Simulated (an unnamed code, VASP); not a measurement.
## One calculation of Pd, two programs

INCAR

```
SYSTEM = Pd
PREC     = Accurate       ! precision mode
ENCUT    = 520            ! plane-wave cutoff, eV
EDIFF    = 1E-6           ! SCF threshold, eV
ISMEAR   = 1              ! smearing method
SIGMA    = 0.3            ! smearing width, eV
LREAL    = .FALSE.        ! projectors in reciprocal space
LASPH    = .TRUE.         ! aspherical terms in the spheres
NELM     = 150            ! most SCF steps
ALGO     = Normal         ! electronic algorithm
ISIF     = 2              ! what is computed and relaxed
LWAVE    = .FALSE.        ! write WAVECAR
LCHARG   = .FALSE.        ! write CHGCAR
ISPIN    = 2              ! spin polarisation
MAGMOM   = 0.5            ! initial moments
LORBIT   = 11             ! projections on sites
LMAXMIX  = 4              ! l up to which the mixer works
GGA      = CA             ! functional
NBANDS   = 15             ! bands
```

Contents of KPOINTS:

```
Automatic mesh
0
G
  14 14 14
  0 0 0
```

POSCAR

```
Pd
1.0
    0.0000000000      1.9202771092      1.9202771092
    1.9202771092      0.0000000000      1.9202771092
    1.9202771092      1.9202771092      0.0000000000
Pd
1
Direct
    0.0000000000      0.0000000000      0.0000000000
```

Input for the unnamed code:

```yaml
crystal:
  lattice:
    - [0.0, 1.9202771092, 1.9202771092]
    - [1.9202771092, 0.0, 1.9202771092]
    - [1.9202771092, 1.9202771092, 0.0]
  atoms:
    - { symbol: Pd, position: [0.0, 0.0, 0.0], spin: 0.5 }
hamiltonian:
  xc: lda
  pseudopotentials:
    kind: paw
    paw:
      Pd: "pseudopotentials/Pd.paw"
basis:
  ecutwfc: 420
  fft_grid_basis: typed
kpoints:
  mp_grid: { grid: [14, 14, 14], shift: [0, 0, 0] }
magnetization:
  spin_polarized: true
scf:
  occupations: { method: methfessel_paxton, width: 0.3 }
  lower_state_search: "off"
output:
  stress: true
  write_density: true
  write_potential: true
  elf: true
  volumetric_format: npy
```

Alike in both runs: task single point; functional LDA; k mesh 14 × 14 × 14; occupations methfessel-paxton of order 1, width 0.3 eV; collinear spin.

```csv
,VASP,unnamed code
version,VASP 6.6.1,unnamed code
potentials or method,"VASP PAW LDA potentials, release 64 (Pd), cutoff 520 eV","plane waves (420 eV) with PAW, scalar-relativistic"
valence electrons in the cell,10,18
```

The unnamed code gave:

* pressure (GPa): 0.0
* net moment per atom (μB): 0.00

**Question.** Estimate VASP's values.

**Answer.** Pressure (GPa): 0.3; net moment per atom (μB): 0.00.

LDA's correlation is that of Perdew and Zunger in VASP and of Perdew and Wang (1992) in the unnamed code. VASP's potentials hold 10 valence electrons a cell and the unnamed code's 18, so a difference there can come from the potentials and not from the codes. The unnamed code's warnings: seeded moment not kept, stability check not made.

Run times:

- unnamed code: 5.1 s of wall time on 2 threads of an Arm Neoverse V1, started by `dft run input.yaml --threads 2 --pin off --max-ram 5120MiB --backend cpu --events-out ev --progress --plain --runs-dir out`.

Each time is that of a single run on a shared host, so it is rough. A time includes anything else that the run computed. The unnamed code was a development build.
